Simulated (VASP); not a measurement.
Runs of VASP 6.6.1 on PbS2. The structure is cubic, space group Fm-3m (No. 225). Conventional cell: a = 6.730 Å, b = 6.730 Å, c = 6.730 Å, α = 90.00°, β = 90.00°, γ = 90.00°. Pb (site symmetry m-3m) has 8 S at 2.91 Å within 3.8 Å. S (site symmetry -43m) has 4 Pb at 2.91 Å and 6 S at 3.37 Å within 3.8 Å. 

```tsv
level	potentials or basis	spin	k mesh	cutoff (eV)	gap on the mesh (eV)	pressure (GPa)
PBE	VASP PAW PBE potentials, release 64 (Pb_d, S)	off	6 × 6 × 6	500	none	1.3
r2SCAN	VASP PAW PBE potentials, release 64 (Pb_d, S)	off	6 × 6 × 6	550	none	0.1
LDA	VASP PAW LDA potentials, release 64 (Pb_d, S)	off	6 × 6 × 6	500	none	-3.1
PBE	VASP PAW PBE potentials, release 64 (Pb_d, S)	non-collinear, zero start, SOC	4 × 4 × 4	500	-	(a)
```

Alike in all rows: task single point; cell as given; smearing fermi-dirac 0.02 eV.

Problem. Estimate the missing entries.

Solution. (a) 0.8.

Caveats: some runs use coarse meshes; the structure was generated, so it needn't be the stable form of PbS2; spin-orbit coupling is left out, which moves the levels of the heavy elements (at least some runs); the PAW data sets were made with another functional, which shifts forces and pressure a little (at least some runs); the cell stands under tension (at least some runs).

A k mesh can miss the band edges, and rows without SOC leave out spin-orbit coupling on Pb.

A gap of «none» marks levels without a gap at the run's occupations.

Wall times with 3 atoms in the input: LDA single point, 10 s; PBE single point, 22 s; PBE single point with spin-orbit coupling, 70 s; r2SCAN single point, 2 min. They ran on one MPI rank of Intel Xeon (Emerald Rapids) or Intel Xeon 8481C. Launch command of the longest: `mpirun -np 1 vasp_std > vasp.out`. The times give a sense of scale, and aren't a controlled comparison. The hosts were shared with other jobs, which can slow a run.
